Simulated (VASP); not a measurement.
# Ni3Ge (Pm-3m) in VASP: a series of runs

The runs below take Ni3Ge through single point, with PBEsol.

All numbers are computed with VASP 6.6.1; they aren't measurements. Logs are shortened: lines on timing, memory, paths and dates and some standing lists are left out, and cuts for length are marked.

### 1 The cell of the first run

The structure is cubic, space group Pm-3m (No. 221). Conventional cell: a = 3.530 Å, b = 3.530 Å, c = 3.530 Å, α = 90.00°, β = 90.00°, γ = 90.00°. Ni (site symmetry 4/mmm) has 8 Ni at 2.50 Å and 4 Ge at 2.50 Å within 3.3 Å. Within 3.3 Å of Ge (site symmetry m-3m) lie 12 Ni at 2.50 Å.

### 2 Single point, PBEsol, collinear spin, ferromagnetic start

Input file INCAR:

```
SYSTEM = Ni3Ge
ALGO = Normal ; EDIFF = 1E-6
ENCUT = 600 ; GGA = PS
GGA_COMPAT = .False. ; ISIF = 2
ISMEAR = -1 ; ISPIN = 2
LASPH = .True. ; LCHARG = .False.
LMAXMIX = 4 ; LORBIT = 11
LREAL = .False. ; LWAVE = .False.
MAGMOM = 1.5 1.5 1.5 0 ; NBANDS = 34
NELM = 200 ; PREC = Accurate
SIGMA = 0.1
```

Input file KPOINTS:

```
k-points
0
Gamma
  3 3 3
  0 0 0
```

Input file POSCAR:

```
Ni3Ge
1.0
    3.5303340000      0.0000000000      0.0000000000
    0.0000000000      3.5303340000      0.0000000000
    0.0000000000      0.0000000000      3.5303340000
Ni Ge
3 1
Direct
    0.5000000000      0.0000000000      0.5000000000
    0.0000000000      0.5000000000      0.5000000000
    0.5000000000      0.5000000000      0.0000000000
    0.0000000000      0.0000000000      0.0000000000
```

Potentials or basis: VASP PAW PBE potentials, release 64 (Ni, Ge_d).

Command:

```bash
> cat potpaw_PBE.64/Ni/POTCAR potpaw_PBE.64/Ge_d/POTCAR > POTCAR
> mpirun -np 1 vasp_std > vasp.out
```

OUTCAR:

```text
SYSTEM = Ni3Ge
   EDIFF = 1E-6
   ENCUT = 600
   GGA = PS
   ISIF = 2
   ISMEAR = -1
   ISPIN = 2
   LASPH = .True.
   LORBIT = 11
   LREAL = .False.
   NELM = 200
   PREC = Accurate

 ion  position               nearest neighbor table
   1  0.500  0.000  0.500-   2 2.50   3 2.50   4 2.50   3 2.50   4 2.50   2 2.50   3 2.50   3 2.50
                             2 2.50   4 2.50   4 2.50   2 2.50
   2  0.000  0.500  0.500-   1 2.50   3 2.50   4 2.50   3 2.50   4 2.50   1 2.50   4 2.50   4 2.50
                             1 2.50   3 2.50   3 2.50   1 2.50
   3  0.500  0.500  0.000-   1 2.50   2 2.50   4 2.50   1 2.50   2 2.50   1 2.50   4 2.50   1 2.50
                             2 2.50   4 2.50   2 2.50   4 2.50
   4  0.000  0.000  0.000-   1 2.50   2 2.50   3 2.50   1 2.50   2 2.50   2 2.50   3 2.50   2 2.50
                             1 2.50   3 2.50   1 2.50   3 2.50

  LATTYP: Found a simple cubic cell.
 ALAT       =     3.5303340000

  Lattice vectors:

 A1 = (   3.5303340000,   0.0000000000,   0.0000000000)
 A2 = (   0.0000000000,   3.5303340000,   0.0000000000)
 A3 = (   0.0000000000,   0.0000000000,   3.5303340000)

Analysis of symmetry for initial positions (statically):
=====================================================================
 Subroutine PRICEL returns:
 Original cell was already a primitive cell.

 Routine SETGRP: Setting up the symmetry group for a
 simple cubic supercell.

 Subroutine GETGRP returns: Found 48 space group operations
 (whereof 48 operations were pure point group operations)
 out of a pool of 48 trial point group operations.

The static configuration has the point symmetry O_h .

Analysis of symmetry for dynamics (positions and initial velocities):
=====================================================================
 Subroutine PRICEL returns:
 Original cell was already a primitive cell.

 Routine SETGRP: Setting up the symmetry group for a
 simple cubic supercell.

 Subroutine GETGRP returns: Found 48 space group operations
 (whereof 48 operations were pure point group operations)
 out of a pool of 48 trial point group operations.

The dynamic configuration has the point symmetry O_h .

Analysis of structural, dynamic, and magnetic symmetry:
=====================================================================
 Subroutine PRICEL returns:
 Original cell was already a primitive cell.

 Routine SETGRP: Setting up the symmetry group for a
 simple cubic supercell.

 Subroutine GETGRP returns: Found 48 space group operations
 (whereof 48 operations were pure point group operations)
 out of a pool of 48 trial point group operations.

The overall configuration has the point symmetry O_h .

 Subroutine INISYM returns: Found 48 space group operations
 (whereof 48 operations are pure point group operations),
 and found     1 'primitive' translations

----------------------------------------------------------------------------------------

                                     Primitive cell

  volume of cell :      43.9995

  direct lattice vectors                    reciprocal lattice vectors
     3.530334000  0.000000000  0.000000000     0.283259318  0.000000000  0.000000000
     0.000000000  3.530334000  0.000000000     0.000000000  0.283259318  0.000000000
     0.000000000  0.000000000  3.530334000     0.000000000  0.000000000  0.283259318

  length of vectors
     3.530334000  3.530334000  3.530334000     0.283259318  0.283259318  0.283259318

  position of ions in fractional coordinates (direct lattice)
     0.500000000  0.000000000  0.500000000
     0.000000000  0.500000000  0.500000000
     0.500000000  0.500000000  0.000000000
     0.000000000  0.000000000  0.000000000

  ion indices of the primitive-cell ions
   primitive index   ion index
                 1           1
                 2           2
                 3           3
                 4           4

----------------------------------------------------------------------------------------

 KPOINTS: k-points

Automatic generation of k-mesh.
 Grid dimensions read from file:
 generate k-points for:    3    3    3

 Generating k-lattice:

  Cartesian coordinates                     Fractional coordinates (reciprocal lattice)
     0.094419773  0.000000000  0.000000000     0.333333333  0.000000000  0.000000000
     0.000000000  0.094419773  0.000000000     0.000000000  0.333333333  0.000000000
     0.000000000  0.000000000  0.094419773     0.000000000  0.000000000  0.333333333

  Length of vectors
     0.094419773  0.094419773  0.094419773

  Shift w.r.t. Gamma in fractional coordinates (k-lattice)
     0.000000000  0.000000000  0.000000000

 Subroutine IBZKPT returns following result:
 ===========================================

 Found      4 irreducible k-points:

 Following reciprocal coordinates:
            Coordinates               Weight
  0.000000  0.000000  0.000000      1.000000
  0.333333  0.000000  0.000000      6.000000
  0.333333  0.333333  0.000000     12.000000
  0.333333  0.333333  0.333333      8.000000
   k-points           NKPTS =      4   k-points in BZ     NKDIM =      4   number of bands    NBANDS=     34
   number of dos      NEDOS =    301   number of ions     NIONS =      4
   total plane-waves  NPLWV =  21952
   dimension x,y,z NGX =    28 NGY =   28 NGZ =   28
   dimension x,y,z NGXF=    56 NGYF=   56 NGZF=   56
   ions per type =               3   1
   NGX,Y,Z   is equivalent  to a cutoff of  13.19, 13.19, 13.19 a.u.
   NGXF,Y,Z  is equivalent  to a cutoff of  26.37, 26.37, 26.37 a.u.
 SYSTEM =  Ni3Ge
   PREC   = accura    normal or accurate (medium, high low for compatibility)
   ISTART =      0    job   : 0-new  1-cont  2-samecut
   ICHARG =      2    charge: 1-file 2-atom 10-const
   ISPIN  =      2    spin polarized calculation?
   LNONCOLLINEAR =      F non collinear calculations
   LSORBIT =      F    spin-orbit coupling
   LASPH  =      T    aspherical Exc in radial PAW
   ENCUT  =  600.0 eV  44.10 Ry    6.64 a.u.   7.05  7.05  7.05*2*pi/ulx,y,z
   NELM   =    200;   NELMIN=  2; NELMDL= -5     # of ELM steps
   EDIFF  = 0.1E-05   stopping-criterion for ELM
   LREAL  =      F    real-space projection
   EDIFFG = 0.1E-04   stopping-criterion for IOM
   NSW    =      0    number of steps for IOM
   IBRION =     -1    ionic relax: 0-MD 1-quasi-New 2-CG
   NFREE  =      0    steps in history (QN), initial steepest desc. (CG)
   ISIF   =      2    stress and relaxation
   ISYM   =      2    0-nonsym 1-usesym 2-fastsym
   POTIM  = 0.5000    time-step for ionic-motion
   TEBEG  =    0.0;   TEEND  =   0.0 temperature during run
   PSTRESS=    0.0 pullay stress
   NELECT =      44.0000    total number of electrons
   NUPDOWN=      -1.0000    fix difference up-down
   EMIN   =  10.00;   EMAX   =-10.00  energy-range for DOS
   EFERMI =   0.00;   METHOD = LEGACY
   ISMEAR =    -1;   SIGMA  =   0.10  broadening in eV -4-tet -1-fermi 0-gaus
   EFERMI_NEDOS =   21; number of points for ismear=-14 and -15
   IALGO  =     38    algorithm
   IMIX   =      4    mixing-type and parameters
     AMIX     =   0.40;   BMIX     =  1.00
     AMIX_MAG =   1.60;   BMIX_MAG =  1.00
  volume/ion in A,a.u.               =      11.00        74.23
  Fermi-wavevector in a.u.,A,eV,Ry     =   1.637105  3.093680 36.465158  2.680114
  Thomas-Fermi vector in A             =   2.728300
   LORBIT       =     11    0 simple, 1 ext, 2 COOP (PROOUT), +10 PAW based schemes
   GGA     = PS    functional components
   LHFCALC =     F    Hartree Fock is set to
   AEXX    =    0.0000 exact exchange contribution
   IVDW    =     0    specifies the selected vdW correction
   LEPSILON=     F    determine dielectric tensor
   LRPA    =     F    only Hartree local field effects (RPA)
 spin polarized calculation
  energy-cutoff  :      600.00
  volume of cell :       44.00
 maximum number of plane-waves:      1478
   NGX = 15   NGY = 15   NGZ = 15

 number of electron      43.9999972 magnetization       0.0246389

 number of electron      43.9999972 magnetization      -0.0003969

 Free energy of the ion-electron system (eV)
  ---------------------------------------------------
  ext. energy  EPLUGINS =         0.00000000
  ---------------------------------------------------
  free energy    TOTEN  =       -24.65268028 eV

  energy without entropy =      -24.54854411  energy(sigma->0) =      -24.60061220

 E-fermi :  10.2239     XC(G=0): -13.6519

 val. band max:       10.1498644721   @ k =   0.3333   0.0000   0.0000
 cond. band min:      10.4472344762   @ k =   0.3333   0.3333   0.3333
 fundamental gap:      0.2973700041
 Fermi energy:        10.2238587356

 spin component 1

 k-point     1 :       0.0000    0.0000    0.0000
  band No.  band energies     occupation
      1     -14.2791      1.00000
      2     -14.2791      1.00000
      3     -14.2638      1.00000
      4     -14.2638      1.00000
      5     -14.2638      1.00000
      6      -2.3356      1.00000
[... 137 lines left out ...]
     33      27.4935      0.00000
     34      28.7115      0.00000
 Fermi energy:        10.2238587356

 spin component 2

 k-point     1 :       0.0000    0.0000    0.0000
  band No.  band energies     occupation
      1     -14.2791      1.00000
      2     -14.2791      1.00000
      3     -14.2638      1.00000
      4     -14.2638      1.00000
      5     -14.2638      1.00000
      6      -2.3356      1.00000
[... 137 lines left out ...]
     33      27.4936      0.00000
     34      28.7115      0.00000

------------------------ aborting loop because EDIFF is reached ----------------------------------------

  FORCE on cell =-STRESS in cart. coord.  units (eV):
  Direction    XX          YY          ZZ          XY          YZ          ZX
  --------------------------------------------------------------------------------------
  -------------------------------------------------------------------------------------
  Total        0.1739717      0.1739717      0.1739717     -0.0000000     -0.0000000      0.0000000
  in kB        6.3349284      6.3349284      6.3349284     -0.0000000     -0.0000000      0.0000000
  external PRESSURE =       6.3349284 kB  Pullay stress =       0.0000000 kB

 VOLUME and BASIS-vectors are now :
 -----------------------------------------------------------------------------
  energy-cutoff  :      600.00
  volume of cell :       44.00
      direct lattice vectors                 reciprocal lattice vectors
     3.530334000  0.000000000  0.000000000     0.283259318  0.000000000  0.000000000
     0.000000000  3.530334000  0.000000000     0.000000000  0.283259318  0.000000000
     0.000000000  0.000000000  3.530334000     0.000000000  0.000000000  0.283259318

 POSITION                                       TOTAL-FORCE (eV/Angst)
 -----------------------------------------------------------------------------------
      1.76517      0.00000      1.76517         0.000000      0.000000      0.000000
      0.00000      1.76517      1.76517         0.000000      0.000000      0.000000
      1.76517      1.76517      0.00000         0.000000      0.000000      0.000000
      0.00000      0.00000      0.00000         0.000000      0.000000      0.000000
 -----------------------------------------------------------------------------------
    total drift:                                0.000000      0.000000      0.000000

  FREE ENERGIE OF THE ION-ELECTRON SYSTEM (eV)
  ---------------------------------------------------
  free  energy   TOTEN  =       -24.6526802814 eV

  energy  without entropy=      -24.5485441103  energy(sigma->0) =      -24.60061220

 total charge

# of ion       s       p       d       tot
------------------------------------------
    1        0.477   0.553   8.418   9.449
    2        0.477   0.553   8.418   9.449
    3        0.477   0.553   8.418   9.449
    4        1.102   1.237  10.145  12.484
--------------------------------------------------
tot          2.534   2.897  35.399  40.831

 magnetization (x)

# of ion       s       p       d       tot
------------------------------------------
    1        0.000   0.000  -0.000  -0.000
    2        0.000   0.000  -0.000  -0.000
    3        0.000   0.000  -0.000  -0.000
    4       -0.000   0.000   0.000   0.000
--------------------------------------------------
tot          0.000   0.000  -0.000  -0.000
```

Run time: 27 s. Hardware: 1 thread of Intel Xeon 8481C, shared host; peak memory 0.17 GiB.

Results:

| Item | Value |
| --- | --- |
| Free energy | -24.6527 eV |
| Pressure | 0.6 GPa |
| Band gap on the k mesh | zero (filled and empty bands touch) |
| Net moment | 0.00 μB per cell |
| Valence electrons inside the program's atomic spheres | Ni 9.45; Ge 12.48 |

Caveat: the k points lie up to 0.59 Å⁻¹ apart; the moments typed at the start vanished in this run; the PAW data sets were made with another functional, which shifts forces and pressure a little.

### 3 Single point, PBEsol, collinear spin, ferromagnetic start

Input file INCAR:

```
ALGO     = Normal         # electronic algorithm
EDIFF    = 1E-6           # SCF threshold, eV
ENCUT    = 600            # plane-wave cutoff, eV
GGA      = PS             # functional
GGA_COMPAT= F            
ISIF     = 2              # what is computed and relaxed
ISMEAR   = -1             # smearing method
ISPIN    = 2              # spin polarisation
LASPH    = T              # aspherical terms in the spheres
LCHARG   = F              # write CHGCAR
LMAXMIX  = 4              # l up to which the mixer works
LORBIT   = 11             # projections on sites
LREAL    = F              # projectors in reciprocal space
LWAVE    = F              # write WAVECAR
MAGMOM   = 1.5 1.5 1.5 0  # initial moments
NBANDS   = 34             # bands
NELM     = 200            # most SCF steps
PREC     = Accurate       # precision mode
SIGMA    = 0.1            # smearing width, eV
```

Input file KPOINTS:

```
k-points
0
Gamma
  6 6 6
```

POSCAR is that of step 2.

Potentials or basis: VASP PAW PBE potentials, release 64 (Ni, Ge_d).

Command:

```bash
> cat potpaw_PBE.64/Ni/POTCAR potpaw_PBE.64/Ge_d/POTCAR > POTCAR
> mpirun -np 1 vasp_std > vasp.out
```

OUTCAR:

```text
EDIFF = 1E-6
   ENCUT = 600
   GGA = PS
   ISIF = 2
   ISMEAR = -1
   ISPIN = 2
   LASPH = T
   LORBIT = 11
   LREAL = F
   NELM = 200
   PREC = Accurate

 ion  position               nearest neighbor table
   1  0.500  0.000  0.500-   2 2.50   3 2.50   4 2.50   3 2.50   4 2.50   2 2.50   3 2.50   3 2.50
                             2 2.50   4 2.50   4 2.50   2 2.50
   2  0.000  0.500  0.500-   1 2.50   3 2.50   4 2.50   3 2.50   4 2.50   1 2.50   4 2.50   4 2.50
                             1 2.50   3 2.50   3 2.50   1 2.50
   3  0.500  0.500  0.000-   1 2.50   2 2.50   4 2.50   1 2.50   2 2.50   1 2.50   4 2.50   1 2.50
                             2 2.50   4 2.50   2 2.50   4 2.50
   4  0.000  0.000  0.000-   1 2.50   2 2.50   3 2.50   1 2.50   2 2.50   2 2.50   3 2.50   2 2.50
                             1 2.50   3 2.50   1 2.50   3 2.50

  LATTYP: Found a simple cubic cell.
 ALAT       =     3.5303340000
[... 1686 lines left out ...]

------------------------ aborting loop because EDIFF is reached ----------------------------------------

  FORCE on cell =-STRESS in cart. coord.  units (eV):
  Direction    XX          YY          ZZ          XY          YZ          ZX
  --------------------------------------------------------------------------------------
  -------------------------------------------------------------------------------------
  Total       -0.1324134     -0.1324134     -0.1324134     -0.0000000     -0.0000000     -0.0000000
  in kB       -4.8216447     -4.8216447     -4.8216447     -0.0000000     -0.0000000     -0.0000000
  external PRESSURE =      -4.8216447 kB  Pullay stress =       0.0000000 kB

 VOLUME and BASIS-vectors are now :
 -----------------------------------------------------------------------------
  energy-cutoff  :      600.00
  volume of cell :       44.00
      direct lattice vectors                 reciprocal lattice vectors
     3.530334000  0.000000000  0.000000000     0.283259318  0.000000000  0.000000000
     0.000000000  3.530334000  0.000000000     0.000000000  0.283259318  0.000000000
     0.000000000  0.000000000  3.530334000     0.000000000  0.000000000  0.283259318

 POSITION                                       TOTAL-FORCE (eV/Angst)
 -----------------------------------------------------------------------------------
      1.76517      0.00000      1.76517         0.000000      0.000000      0.000000
      0.00000      1.76517      1.76517         0.000000      0.000000      0.000000
      1.76517      1.76517      0.00000         0.000000      0.000000      0.000000
      0.00000      0.00000      0.00000         0.000000      0.000000      0.000000
 -----------------------------------------------------------------------------------
    total drift:                                0.000000      0.000000      0.000000

  FREE ENERGIE OF THE ION-ELECTRON SYSTEM (eV)
  ---------------------------------------------------
  free  energy   TOTEN  =       -24.7697026509 eV

  energy  without entropy=      -24.7037922845  energy(sigma->0) =      -24.73674747

 total charge

# of ion       s       p       d       tot
------------------------------------------
    1        0.477   0.547   8.431   9.454
    2        0.477   0.547   8.431   9.454
    3        0.477   0.547   8.431   9.454
    4        1.089   1.239  10.145  12.472
--------------------------------------------------
tot          2.518   2.880  35.436  40.835

 magnetization (x)

# of ion       s       p       d       tot
------------------------------------------
    1        0.000  -0.000   0.000   0.000
    2        0.000  -0.000   0.000   0.000
    3        0.000  -0.000   0.000   0.000
    4       -0.000  -0.000  -0.000  -0.000
--------------------------------------------------
tot         -0.000  -0.000   0.000   0.000
```

Wall time 60 s (1 thread of Intel Xeon 8481C, shared host); peak memory 0.21 GiB.

Results:

```
Free energy                                           : -24.7697 eV
Pressure                                              : -0.5 GPa
Band gap on the k mesh                                : zero (filled and empty bands overlap)
Net moment                                            : 0.00 μB per cell
Valence electrons inside the program's atomic spheres : Ni 9.45; Ge 12.47
```

Levels at points of the mesh, in eV from the Fermi level:
Spin up:
| k point | band 18 | band 19 | band 20 | band 21 | band 22 | band 23 | band 24 | band 25 | band 26 | band 27 |
| --- | --- | --- | --- | --- | --- | --- | --- | --- | --- | --- |
| (0.00, 0.00, 0.00) | -1.03 | -0.65 | -0.65 | -0.35 | -0.04 | -0.04 | -0.04 | 3.90 | 6.83 | 6.83 |
| (0.50, 0.00, 0.00) | -1.37 | -1.31 | -1.21 | -0.60 | -0.04 | 3.56 | 3.56 | 4.61 | 5.71 | 5.71 |
| (0.50, 0.50, 0.00) | -1.47 | -1.27 | -1.17 | -1.01 | -1.00 | 0.57 | 0.57 | 5.66 | 6.40 | 8.61 |
| (0.50, 0.50, 0.50) | -1.40 | -1.23 | -1.23 | -0.59 | -0.27 | -0.27 | -0.27 | 0.64 | 4.16 | 4.16 |
Spin down:
```tsv
k point	band 18	band 19	band 20	band 21	band 22	band 23	band 24	band 25	band 26	band 27
(0.00, 0.00, 0.00)	-1.03	-0.65	-0.65	-0.35	-0.04	-0.04	-0.04	3.90	6.83	6.83
(0.50, 0.00, 0.00)	-1.37	-1.31	-1.20	-0.60	-0.04	3.56	3.56	4.61	5.71	5.71
(0.50, 0.50, 0.00)	-1.47	-1.27	-1.17	-1.01	-1.00	0.57	0.57	5.66	6.40	8.61
(0.50, 0.50, 0.50)	-1.40	-1.23	-1.23	-0.59	-0.27	-0.27	-0.27	0.64	4.16	4.16
```

Caveat: the moments typed at the start vanished in this run; the PAW data sets were made with another functional, which shifts forces and pressure a little.

The gap in the log of VASP goes by the Fermi energy; the results here count the filled bands.